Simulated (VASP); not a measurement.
# MnH4 in VASP: further runs, part 2 of 2

VASP 6.6.1. The steps go on from the part before.

### 3 Single point, PBE, collinear spin, ferromagnetic start

This run uses another cell than the first one, of 6.46 Å³/atom.

INCAR reads:

```
ALGO = Normal
EDIFF = 1E-6
ENCUT = 500
GGA = PE
GGA_COMPAT = F
ISIF = 2
ISMEAR = 0
ISPIN = 2
LASPH = T
LCHARG = T
LELF = T
LMAXMIX = 4
LORBIT = 11
LREAL = F
LVHAR = T
LWAVE = F
MAGMOM = 4 0 0 0 0
NBANDS = 20
NELM = 200
PREC = Accurate
SIGMA = 0.15
```

KPOINTS reads:

```
k-points
0
Gamma
  4 4 4
```

POSCAR reads:

```
MnH4
1.0
    2.8372696457      1.6380983937      1.1586801285
   -2.8372696457      1.6380983937      1.1586801285
    0.0000000000     -3.2761967875      1.1586801285
Mn H
1 4
Direct
    0.5000000000      0.5000000000      0.5000000000
    0.5000000000      0.0000000000      0.5000000000
    0.5000000000      0.5000000000      0.0000000000
    0.0000000000      0.5000000000      0.5000000000
    0.0000000000      0.0000000000      0.0000000000
```

Potentials or basis: VASP PAW PBE potentials, release 64 (Mn_pv, H).

Run with:

```bash
> cat potpaw_PBE.64/Mn_pv/POTCAR potpaw_PBE.64/H/POTCAR > POTCAR
> mpirun -np 1 vasp_std > vasp.out
```

OUTCAR:

```text
EDIFF = 1E-6
   ENCUT = 500
   GGA = PE
   ISIF = 2
   ISMEAR = 0
   ISPIN = 2
   LASPH = T
   LORBIT = 11
   LREAL = F
   NELM = 200
   PREC = Accurate

 ion  position               nearest neighbor table
   1  0.500  0.500  0.500-   2 1.74   4 1.74   2 1.74   4 1.74   3 1.74   3 1.74   5 1.74   5 1.74

   2  0.500  0.000  0.500-   1 1.74   1 1.74
   3  0.500  0.500  0.000-   1 1.74   1 1.74
   4  0.000  0.500  0.500-   1 1.74   1 1.74
   5  0.000  0.000  0.000-   1 1.74   1 1.74

  LATTYP: Found a trigonal (rhomboedric) cell.
 ALAT       =     3.4750546802
 COS(alpha) =    -0.3332387693

  Lattice vectors:

 A1 = (   2.8372696457,   1.6380983937,   1.1586801285)
 A2 = (  -2.8372696457,   1.6380983937,   1.1586801285)
 A3 = (   0.0000000000,  -3.2761967875,   1.1586801285)

Analysis of symmetry for initial positions (statically):
=====================================================================
 Subroutine PRICEL returns:
 Original cell was already a primitive cell.

 Routine SETGRP: Setting up the symmetry group for a
 trigonal (rhombohedral) supercell.

 Subroutine GETGRP returns: Found 12 space group operations
 (whereof 12 operations were pure point group operations)
 out of a pool of 12 trial point group operations.

The static configuration has the point symmetry D_3d.

Analysis of symmetry for dynamics (positions and initial velocities):
=====================================================================
 Subroutine PRICEL returns:
 Original cell was already a primitive cell.

 Routine SETGRP: Setting up the symmetry group for a
 trigonal (rhombohedral) supercell.

 Subroutine GETGRP returns: Found 12 space group operations
 (whereof 12 operations were pure point group operations)
 out of a pool of 12 trial point group operations.

[... 155 lines left out ...]
  energy without entropy =      -20.47639686  energy(sigma->0) =      -20.48798813

 E-fermi :   2.7623     XC(G=0): -10.3022

 val. band max:        2.7568890259   @ k =  -0.2500   0.5000   0.2500
 cond. band min:       2.9085367104   @ k =   0.2500   0.2500   0.2500
 fundamental gap:      0.1516476846
 Fermi energy:         2.7623492668

 spin component 1

 k-point     1 :       0.0000    0.0000    0.0000
  band No.  band energies     occupation
      1     -47.3394      1.00000
      2     -47.3394      1.00000
      3     -47.3393      1.00000
      4      -7.1975      1.00000
      5      -1.7085      1.00000
      6      -1.7085      1.00000
[... 275 lines left out ...]
      6      -0.8507      1.00000
[... 12 lines left out ...]
     19      25.0748      0.00000
     20      25.0853      0.00000
 Fermi energy:         2.7623492668

 spin component 2

 k-point     1 :       0.0000    0.0000    0.0000
  band No.  band energies     occupation
      1     -44.1508      1.00000
      2     -44.1508      1.00000
      3     -44.1507      1.00000
      4      -7.0538      1.00000
      5      -0.4186      1.00000
      6      -0.4186      1.00000
[... 288 lines left out ...]
     19      25.9765      0.00000
     20      25.9881      0.00000

------------------------ aborting loop because EDIFF is reached ----------------------------------------

  FORCE on cell =-STRESS in cart. coord.  units (eV):
  Direction    XX          YY          ZZ          XY          YZ          ZX
  --------------------------------------------------------------------------------------
  -------------------------------------------------------------------------------------
  Total       -0.1602383     -0.1602383     -0.1668055      0.0000000      0.0000000      0.0000000
  in kB       -7.9455056     -7.9455056     -8.2711419      0.0000000      0.0000000      0.0000000
  external PRESSURE =      -8.0540510 kB  Pullay stress =       0.0000000 kB

 VOLUME and BASIS-vectors are now :
 -----------------------------------------------------------------------------
  energy-cutoff  :      500.00
  volume of cell :       32.31
      direct lattice vectors                 reciprocal lattice vectors
     2.837269646  1.638098394  1.158680128     0.176225760  0.101743990  0.287683654
    -2.837269646  1.638098394  1.158680128    -0.176225760  0.101743990  0.287683654
     0.000000000 -3.276196787  1.158680128     0.000000000 -0.203487980  0.287683654

 POSITION                                       TOTAL-FORCE (eV/Angst)
 -----------------------------------------------------------------------------------
      0.00000     -0.00000      1.73802        -0.000000     -0.000000     -0.000000
      1.41863     -0.81905      1.15868        -0.000000      0.000000      0.000000
      0.00000      1.63810      1.15868         0.000000      0.000000      0.000000
     -1.41863     -0.81905      1.15868        -0.000000      0.000000      0.000000
      0.00000      0.00000      0.00000        -0.000000      0.000000      0.000000
 -----------------------------------------------------------------------------------
    total drift:                               -0.000000     -0.000000      0.000000

  FREE ENERGIE OF THE ION-ELECTRON SYSTEM (eV)
  ---------------------------------------------------
  free  energy   TOTEN  =       -20.4995793906 eV

  energy  without entropy=      -20.4763968633  energy(sigma->0) =      -20.48798813

 total charge

# of ion       s       p       d       tot
------------------------------------------
    1        0.355   6.341   4.983  11.679
    2        0.528   0.012   0.000   0.540
    3        0.528   0.012   0.000   0.540
    4        0.528   0.012   0.000   0.540
    5        0.528   0.012   0.000   0.540
--------------------------------------------------
tot          2.467   6.391   4.983  13.841

 magnetization (x)

# of ion       s       p       d       tot
------------------------------------------
    1        0.051   0.014   2.936   3.001
    2       -0.042   0.004   0.000  -0.038
    3       -0.042   0.004   0.000  -0.038
    4       -0.042   0.004   0.000  -0.038
    5       -0.042   0.004   0.000  -0.038
--------------------------------------------------
tot         -0.118   0.031   2.936   2.849
```

stdout:

```text
POSCAR found type information on POSCAR MnH
 POSCAR found :  2 types and       5 ions
 scaLAPACK will be used
 LDA part: xc-table for (Slater+PW92), standard interpolation
 POSCAR, INCAR and KPOINTS ok, starting setup
 FFT: planning ... GRIDC
 FFT: planning ... GRID_SOFT
 FFT: planning ... GRID
 WAVECAR not read
 entering main loop
```

Run time: 43 s. Hardware: 1 thread of Intel Xeon 8259CL, shared host; peak memory 0.14 GiB.

What came out:

| Quantity | Value |
| --- | --- |
| Free energy | -20.4996 eV |
| Pressure | -0.8 GPa |
| Net moment | 2.90 μB per cell |
| Site moments | Mn +3.00; H -0.04 μB |
| Valence electrons inside the program's atomic spheres | Mn 11.68; H 0.54 |

Caveat: the k points lie up to 0.55 Å⁻¹ apart.

### 4 Single point, PBE, collinear spin, ferromagnetic start

INCAR reads:

```
  PREC = Accurate
  ENCUT = 500
  EDIFF = 1E-6
  ISMEAR = 0
  SIGMA = 0.15
  LREAL = False
  LASPH = True
  NELM = 200
  ALGO = Normal
  ISIF = 2
  LWAVE = False
  LCHARG = False
  ISPIN = 2
  MAGMOM = 4 4 0 0 0 0 0 0 0 0
  LORBIT = 11
  LMAXMIX = 4
  GGA = PE
  NBANDS = 32
  GGA_COMPAT = False
```

KPOINTS reads:

```
Automatic mesh
0
Gamma
  3 3 3
```

POSCAR reads:

```
MnH4
1.0
    4.0454152022      0.0000000000      0.0000000000
    0.0000000000      4.0454152022      0.0000000000
    0.0000000000      0.0000000000      4.0454152022
Mn H
2 8
Direct
    0.0000000000      0.0000000000      0.0000000000
    0.5000000000      0.5000000000      0.5000000000
    0.7406191581      0.7406191581      0.7406191581
    0.2593808419      0.2593808419      0.7406191581
    0.2593808419      0.7406191581      0.2593808419
    0.7406191581      0.2593808419      0.2593808419
    0.7406191581      0.7406191581      0.2593808419
    0.2593808419      0.2593808419      0.2593808419
    0.7406191581      0.2593808419      0.7406191581
    0.2593808419      0.7406191581      0.7406191581
```

Run with:

```bash
> cat potpaw_PBE.64/Mn_pv/POTCAR potpaw_PBE.64/H/POTCAR > POTCAR
> mpirun -np 1 vasp_std > vasp.out
```

Run time: 42 s. Hardware: 1 thread of Intel Xeon 8259CL, shared host; peak memory 0.15 GiB.

Results (log left out):

```
Free energy                                           : -41.0601 eV
Pressure                                              : -0.6 GPa
Largest force                                         : 0.062 eV/Å
Net moment                                            : 6.60 μB per cell
Site moments                                          : Mn +3.56, +2.84; H -0.02 μB
Valence electrons inside the program's atomic spheres : Mn 11.54, 11.82; H 0.54
```

Forces in eV/Å, atoms in the order of the input:
```
Mn   0.000  0.000  0.000
Mn   0.000  0.000  0.000
H    0.036  0.036  0.036
H   -0.036 -0.036  0.036
H   -0.036  0.036 -0.036
H    0.036 -0.036 -0.036
H    0.036  0.036 -0.036
H   -0.036 -0.036 -0.036
H    0.036 -0.036  0.036
H   -0.036  0.036  0.036
```

Levels at points of the mesh, in eV from the Fermi level:
Spin up:
| k point | band 18 | band 19 | band 20 | band 21 | band 22 | band 23 |
| --- | --- | --- | --- | --- | --- | --- |
| (0.00, 0.00, 0.00) | -1.99 | -1.99 | -1.99 | 3.35 | 5.29 | 5.72 |
Spin down:
```tsv
k point	band 12	band 13	band 14	band 15	band 16	band 17
(0.00, 0.00, 0.00)	-2.93	-2.93	-0.43	-0.43	0.73	0.73
```

Caveat: the k points lie up to 0.52 Å⁻¹ apart.

### 5 Summary

```tsv
cell	k mesh	gap on the mesh (eV)	pressure (GPa)	moment (μB)
a = 3.472 Å, angles 109.5°, 5 atoms, atomic positions A	4 × 4 × 4	none	-0.6	2.90
a = 3.475 Å, angles 109.5°, 5 atoms, atomic positions A	4 × 4 × 4	none	-0.8	2.90
a = 4.045 Å, 10 atoms, atomic positions B	3 × 3 × 3	none	-0.6	6.60
```

Alike in all rows: task single point; level PBE; potentials or basis VASP PAW PBE potentials, release 64 (Mn_pv, H); spin collinear, ferromagnetic start; cutoff (eV) 500; smearing gaussian 0.15 eV.

Caveats: all runs use coarse meshes.

Total energies depend on the potentials used, so only differences within one code and one set of settings carry meaning.

The gap in the log of VASP goes by the Fermi energy; the results here count the filled bands.